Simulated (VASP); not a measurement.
# TaS2 in VASP: single point with PBEsol+D3(BJ)

Aim: the single point of TaS2 with PBEsol+D3(BJ).

Everything below comes from runs of VASP 6.6.1. Logs are shortened: lines on timing, memory, paths and dates and some standing lists are left out, and cuts for length are marked.

### 1 The cell of the first run

The cell holds a slab with vacuum, 3 atoms: a = 3.225 Å, b = 3.225 Å, c = 24.520 Å, α = 90.00°, β = 90.00°, γ = 120.00°.

### 2 Single point, PBEsol+D3(BJ)

Input file INCAR:

```
SYSTEM = TaS2
  ALGO = Normal
  DIPOL = 0.5 0.5 0.380
  EDIFF = 1E-6
  ENCUT = 400
  GGA = PS
  GGA_COMPAT = .False.
  IDIPOL = 3
  ISIF = 2
  ISMEAR = 0
  IVDW = 12
  LASPH = .True.
  LCHARG = .True.
  LDIPOL = .True.
  LELF = .True.
  LREAL = .False.
  LVACPOTAV = .True.
  LVHAR = .True.
  LWAVE = .False.
  NBANDS = 18
  NELM = 120
  NELMDL = -8
  PREC = Accurate
  SIGMA = 0.04
```

Input file KPOINTS:

```
k-points
0
Gamma
  12 12 1
  0 0 0
```

Input file POSCAR:

```
TaS2
1.0
    3.2248399540      0.0000000000      0.0000000000
   -1.6124199770      2.7927933233      0.0000000000
    0.0000000000      0.0000000000     24.5200000000
S Ta
2 1
Direct
    0.6666666667      0.3333333333      0.3153458558
    0.6666666667      0.3333333333      0.4440185281
    0.3333333333      0.6666666667      0.3800694172
```

Potentials or basis: VASP PAW PBE potentials, release 64 (S, Ta_pv).

On the command line:

```sh
cat potpaw_PBE.64/S/POTCAR potpaw_PBE.64/Ta_pv/POTCAR > POTCAR
mpirun -np 1 vasp_std > vasp.out
```

OUTCAR:

```text
SYSTEM = TaS2
   EDIFF = 1E-6
   ENCUT = 400
   GGA = PS
   ISIF = 2
   ISMEAR = 0
   IVDW = 12
   LASPH = .True.
   LREAL = .False.
   NELM = 120
   NELMDL = -8
   PREC = Accurate
 IVDW          = 12

 ion  position               nearest neighbor table
   1  0.667  0.333  0.315-   3 2.45   3 2.45   3 2.45
   2  0.667  0.333  0.444-   3 2.43   3 2.43   3 2.43
   3  0.333  0.667  0.380-   2 2.43   2 2.43   2 2.43   1 2.45   1 2.45   1 2.45

  LATTYP: Found a hexagonal cell.
 ALAT       =     3.2248399540
 C/A-ratio  =     7.6034781105

  Lattice vectors:

 A1 = (   3.2248399540,   0.0000000000,   0.0000000000)
 A2 = (  -1.6124199770,   2.7927933233,   0.0000000000)
 A3 = (   0.0000000000,   0.0000000000,  24.5200000000)

Analysis of symmetry for initial positions (statically):
=====================================================================
 Subroutine PRICEL returns:
 Original cell was already a primitive cell.

 Routine SETGRP: Setting up the symmetry group for a
 hexagonal supercell.

 Subroutine GETGRP returns: Found  6 space group operations
 (whereof  6 operations were pure point group operations)
 out of a pool of 24 trial point group operations.

The static configuration has the point symmetry C_3v.

Analysis of symmetry for dynamics (positions and initial velocities):
=====================================================================
 Subroutine PRICEL returns:
 Original cell was already a primitive cell.

 Routine SETGRP: Setting up the symmetry group for a
 hexagonal supercell.

 Subroutine GETGRP returns: Found  6 space group operations
 (whereof  6 operations were pure point group operations)
 out of a pool of 24 trial point group operations.

The dynamic configuration has the point symmetry C_3v.

 Subroutine INISYM returns: Found  6 space group operations
 (whereof  6 operations are pure point group operations),
 and found     1 'primitive' translations

----------------------------------------------------------------------------------------

                                     Primitive cell

  volume of cell :     220.8348

  direct lattice vectors                    reciprocal lattice vectors
     3.224839954  0.000000000  0.000000000     0.310092908  0.179032224  0.000000000
    -1.612419977  2.792793323  0.000000000     0.000000000  0.358064448  0.000000000
     0.000000000  0.000000000 24.520000000     0.000000000  0.000000000  0.040783034

  length of vectors
     3.224839954  3.224839954 24.520000000     0.358064448  0.358064448  0.040783034

  position of ions in fractional coordinates (direct lattice)
     0.666666667  0.333333333  0.315345856
     0.666666667  0.333333333  0.444018528
     0.333333333  0.666666667  0.380069417

  ion indices of the primitive-cell ions
   primitive index   ion index
                 1           1
                 2           2
                 3           3

----------------------------------------------------------------------------------------

 KPOINTS: k-points

Automatic generation of k-mesh.
 Grid dimensions read from file:
 generate k-points for:   12   12    1

 Generating k-lattice:

  Cartesian coordinates                     Fractional coordinates (reciprocal lattice)
     0.025841076  0.014919352  0.000000000     0.083333333  0.000000000  0.000000000
     0.000000000  0.029838704  0.000000000     0.000000000  0.083333333  0.000000000
     0.000000000  0.000000000  0.040783034     0.000000000  0.000000000  1.000000000

  Length of vectors
     0.029838704  0.029838704  0.040783034

  Shift w.r.t. Gamma in fractional coordinates (k-lattice)
     0.000000000  0.000000000  0.000000000

 Subroutine IBZKPT returns following result:
 ===========================================

 Found     19 irreducible k-points:

 Following reciprocal coordinates:
            Coordinates               Weight
  0.000000  0.000000  0.000000      1.000000
  0.083333 -0.000000  0.000000      6.000000
  0.166667 -0.000000  0.000000      6.000000
  0.250000  0.000000  0.000000      6.000000
  0.333333 -0.000000  0.000000      6.000000
  0.416667 -0.000000  0.000000      6.000000
[... 11 lines left out ...]
  0.333333  0.250000  0.000000     12.000000
  0.333333  0.333333  0.000000      2.000000
   k-points           NKPTS =     19   k-points in BZ     NKDIM =     19   number of bands    NBANDS=     18
   number of dos      NEDOS =    301   number of ions     NIONS =      3
   total plane-waves  NPLWV =  92160
   dimension x,y,z NGX =    24 NGY =   24 NGZ =  160
   dimension x,y,z NGXF=    48 NGYF=   48 NGZF=  320
   ions per type =               2   1
   NGX,Y,Z   is equivalent  to a cutoff of  12.37, 12.37, 10.85 a.u.
   NGXF,Y,Z  is equivalent  to a cutoff of  24.74, 24.74, 21.70 a.u.
 SYSTEM =  TaS2
   PREC   = accura    normal or accurate (medium, high low for compatibility)
   ISTART =      0    job   : 0-new  1-cont  2-samecut
   ICHARG =      2    charge: 1-file 2-atom 10-const
   ISPIN  =      1    spin polarized calculation?
   LNONCOLLINEAR =      F non collinear calculations
   LSORBIT =      F    spin-orbit coupling
   LASPH  =      T    aspherical Exc in radial PAW
   ENCUT  =  400.0 eV  29.40 Ry    5.42 a.u.   5.26  5.26 39.99*2*pi/ulx,y,z
   NELM   =    120;   NELMIN=  2; NELMDL= -8     # of ELM steps
   EDIFF  = 0.1E-05   stopping-criterion for ELM
   LREAL  =      F    real-space projection
   EDIFFG = 0.1E-04   stopping-criterion for IOM
   NSW    =      0    number of steps for IOM
   IBRION =     -1    ionic relax: 0-MD 1-quasi-New 2-CG
   NFREE  =      0    steps in history (QN), initial steepest desc. (CG)
   ISIF   =      2    stress and relaxation
   ISYM   =      2    0-nonsym 1-usesym 2-fastsym
   POTIM  = 0.5000    time-step for ionic-motion
   TEBEG  =    0.0;   TEEND  =   0.0 temperature during run
   PSTRESS=    0.0 pullay stress
   NELECT =      23.0000    total number of electrons
   NUPDOWN=      -1.0000    fix difference up-down
   EMIN   =  10.00;   EMAX   =-10.00  energy-range for DOS
   EFERMI =   0.00;   METHOD = LEGACY
   ISMEAR =     0;   SIGMA  =   0.04  broadening in eV -4-tet -1-fermi 0-gaus
   EFERMI_NEDOS =   21; number of points for ismear=-14 and -15
   IALGO  =     38    algorithm
   IMIX   =      4    mixing-type and parameters
     AMIX     =   0.40;   BMIX     =  1.00
     AMIX_MAG =   1.60;   BMIX_MAG =  1.00
  volume/ion in A,a.u.               =      73.61       496.76
  Fermi-wavevector in a.u.,A,eV,Ry     =   0.770244  1.455550  8.072007  0.593276
  Thomas-Fermi vector in A             =   1.871406
   LORBIT       =      0    0 simple, 1 ext, 2 COOP (PROOUT), +10 PAW based schemes
   GGA     = PS    functional components
   LHFCALC =     F    Hartree Fock is set to
   AEXX    =    0.0000 exact exchange contribution
   IVDW    =    12    specifies the selected vdW correction
   LEPSILON=     F    determine dielectric tensor
   LRPA    =     F    only Hartree local field effects (RPA)
 non-spin polarized calculation
 Gauss-broadening in eV      SIGMA  =   0.04
  energy-cutoff  :      400.00
  volume of cell :      220.83
 maximum number of plane-waves:      4032
 NGX is ok and might be reduce to    24
   NGX = 11   NGY = 11   NGZ = 79

 dipolmoment           0.000000      0.000000      0.000238 electrons x Angstroem

 number of electron      23.0000006 magnetization

 dipolmoment           0.000000      0.000000     -0.002284 electrons x Angstroem

 Free energy of the ion-electron system (eV)
  ---------------------------------------------------
  ext. energy  EPLUGINS =         0.00000000
  ---------------------------------------------------
  free energy    TOTEN  =       -24.54423169 eV

  energy without entropy =      -24.54215317  energy(sigma->0) =      -24.54319243

 E-fermi :  -3.2015     XC(G=0):  -3.1009

 val. band max:       -3.2301533391   @ k =   0.1667   0.1667   0.0000
 cond. band min:      -3.0603557969   @ k =   0.3333   0.1667   0.0000
 fundamental gap:      0.1697975422
 Fermi energy:        -3.2015279291

 k-point     1 :       0.0000    0.0000    0.0000
  band No.  band energies     occupation
      1     -37.4103      2.00000
      2     -37.2120      2.00000
      3     -37.2120      2.00000
      4     -17.4127      2.00000
      5     -15.7787      2.00000
      6      -9.0374      2.00000
[... 10 lines left out ...]
     17       1.9785      0.00000
     18       2.4900      0.00000

 k-point     2 :       0.0833   -0.0000    0.0000
  band No.  band energies     occupation
      1     -37.4046      2.00000
      2     -37.2416      2.00000
      3     -37.2187      2.00000
      4     -17.2991      2.00000
      5     -15.7427      2.00000
      6      -8.9006      2.00000
[... 10 lines left out ...]
     17       2.3770      0.00000
     18       2.6301      0.00000

 k-point     3 :       0.1667   -0.0000    0.0000
  band No.  band energies     occupation
      1     -37.3891      2.00000
      2     -37.3218      2.00000
      3     -37.2369      2.00000
      4     -16.9770      2.00000
      5     -15.6404      2.00000
      6      -8.5303      2.00000
[... 10 lines left out ...]
     17       2.9236      0.00000
     18       3.0266      0.00000

 k-point     4 :       0.2500    0.0000    0.0000
  band No.  band energies     occupation
      1     -37.4294      2.00000
      2     -37.3678      2.00000
      3     -37.2617      2.00000
      4     -16.5030      2.00000
      5     -15.4906      2.00000
      6      -8.1436      2.00000
[... 10 lines left out ...]
     17       3.4891      0.00000
     18       3.6304      0.00000

 k-point     5 :       0.3333   -0.0000    0.0000
  band No.  band energies     occupation
      1     -37.5349      2.00000
      2     -37.3464      2.00000
      3     -37.2864      2.00000
      4     -15.9738      2.00000
      5     -15.3265      2.00000
      6      -8.4322      2.00000
[... 10 lines left out ...]
     17       3.8132      0.00000
     18       4.2997      0.00000

 k-point     6 :       0.4167   -0.0000    0.0000
  band No.  band energies     occupation
      1     -37.6107      2.00000
      2     -37.3307      2.00000
      3     -37.3043      2.00000
      4     -15.5347      2.00000
      5     -15.1943      2.00000
      6      -8.9384      2.00000
[... 10 lines left out ...]
     17       3.1467      0.00000
     18       4.7086      0.00000

 k-point     7 :       0.5000    0.0000    0.0000
  band No.  band energies     occupation
      1     -37.6382      2.00000
      2     -37.3250      2.00000
      3     -37.3109      2.00000
      4     -15.3597      2.00000
      5     -15.1415      2.00000
      6      -9.1439      2.00000
[... 10 lines left out ...]
     17       2.5416      0.00000
     18       4.8504      0.00000

 k-point     8 :       0.0833    0.0833    0.0000
  band No.  band energies     occupation
      1     -37.3940      2.00000
      2     -37.2951      2.00000
      3     -37.2326      2.00000
      4     -17.0810      2.00000
      5     -15.6733      2.00000
      6      -8.6437      2.00000
[... 10 lines left out ...]
     17       2.7919      0.00000
     18       2.8993      0.00000
[... 124 lines left out ...]
     17       4.4540      0.00000
     18       4.7561      0.00000

 k-point    15 :       0.3333    0.1667    0.0000
  band No.  band energies     occupation
      1     -37.5853      2.00000
      2     -37.3665      2.00000
      3     -37.3250      2.00000
      4     -15.3768      2.00000
      5     -15.1234      2.00000
      6      -8.6052      2.00000
[... 10 lines left out ...]
     17       3.6464      0.00000
     18       5.2982      0.00000

 k-point    16 :       0.4167    0.1667    0.0000
  band No.  band energies     occupation
      1     -37.6036      2.00000
      2     -37.3781      2.00000
      3     -37.3200      2.00000
      4     -15.2246      2.00000
      5     -15.0707      2.00000
      6      -8.7363      2.00000
[... 10 lines left out ...]
     17       3.0776      0.00000
     18       5.7988      0.00000

 k-point    17 :       0.2500    0.2500    0.0000
  band No.  band energies     occupation
      1     -37.5602      2.00000
      2     -37.3925      2.00000
      3     -37.3250      2.00000
      4     -15.3825      2.00000
      5     -15.1173      2.00000
      6      -8.3496      2.00000
[... 10 lines left out ...]
     17       4.2088      0.00000
     18       5.1728      0.00000

 k-point    18 :       0.3333    0.2500    0.0000
  band No.  band energies     occupation
      1     -37.5652      2.00000
      2     -37.4352      2.00000
      3     -37.3172      2.00000
      4     -15.1477      2.00000
      5     -15.0261      2.00000
      6      -8.3216      2.00000
[... 10 lines left out ...]
     17       3.7383      0.00000
     18       5.0477      0.00000

 k-point    19 :       0.3333    0.3333    0.0000
  band No.  band energies     occupation
      1     -37.5328      2.00000
      2     -37.4856      2.00000
      3     -37.3143      2.00000
      4     -15.0677      2.00000
      5     -14.9818      2.00000
      6      -8.3818      2.00000
[... 10 lines left out ...]
     17       3.9979      0.00000
     18       4.4768      0.00000

------------------------ aborting loop because EDIFF is reached ----------------------------------------

 Edisp (eV)   -0.73795

 E8    (eV) :    -0.5024

  FORCE on cell =-STRESS in cart. coord.  units (eV):
  Direction    XX          YY          ZZ          XY          YZ          ZX
  --------------------------------------------------------------------------------------
  -------------------------------------------------------------------------------------
  Total       1.58548     1.58548     0.10348     0.00000     0.00000     0.00000
  in kB      11.50280    11.50280     0.75075     0.00000     0.00000     0.00000
  external pressure =        7.92 kB  Pullay stress =        0.00 kB

 VOLUME and BASIS-vectors are now :
 -----------------------------------------------------------------------------
  energy-cutoff  :      400.00
  volume of cell :      220.83
      direct lattice vectors                 reciprocal lattice vectors
     3.224839954  0.000000000  0.000000000     0.310092908  0.179032224  0.000000000
    -1.612419977  2.792793323  0.000000000     0.000000000  0.358064448  0.000000000
     0.000000000  0.000000000 24.520000000     0.000000000  0.000000000  0.040783034

 POSITION                                       TOTAL-FORCE (eV/Angst)
 -----------------------------------------------------------------------------------
      1.61242      0.93093      7.73228        -0.000000      0.000000      0.081074
      1.61242      0.93093     10.88733         0.000000      0.000000      0.165264
     -0.00000      1.86186      9.31930         0.000000      0.000000     -0.246339
 -----------------------------------------------------------------------------------
    total drift:                               -0.000000      0.000000      0.000650

  FREE ENERGIE OF THE ION-ELECTRON SYSTEM (eV)
  ---------------------------------------------------
  free  energy   TOTEN  =       -25.2821789387 eV

  energy  without entropy=      -25.2801004185  energy(sigma->0) =      -25.28113968

 vacuum level on the upper side and lower side of the slab         2.702         2.748
```

It took 2.1 min on 1 thread of Intel Xeon 8481C, shared host; peak memory 0.3 GiB.

Results:

| Quantity | Value |
| --- | --- |
| Free energy | -25.2822 eV |
| Largest force | 0.246 eV/Å |
| Band gap on the k mesh | zero (an odd number of electrons rules out a gap without spin polarisation) |
| Dispersion energy per atom | -0.246 eV |

Forces in eV/Å, atoms in the order of the input:
```
S    0.000  0.000  0.081
S    0.000  0.000  0.165
Ta   0.000  0.000 -0.246
```

Levels at points of the mesh, in eV from the Fermi level:
```tsv
k point	band 7	band 8	band 9	band 10	band 11	band 12	band 13	band 14	band 15	band 16
(0.00, 0.00, 0.00)	-2.18	-2.18	-1.71	-0.96	-0.96	0.86	3.62	3.62	3.68	3.68
(0.50, 0.00, 0.00)	-4.61	-3.87	-2.78	-1.66	-0.90	-0.27	4.22	4.49	4.68	5.66
```

Caveat: the PAW data sets were made with another functional, which shifts forces and pressure a little; spin-orbit coupling is left out, which moves the levels of the heavy elements; an odd number of electrons without spin polarisation forces a metal; a magnetic or distorted state may lie lower.

The gap in the log of VASP goes by the Fermi energy; the results here count the filled bands.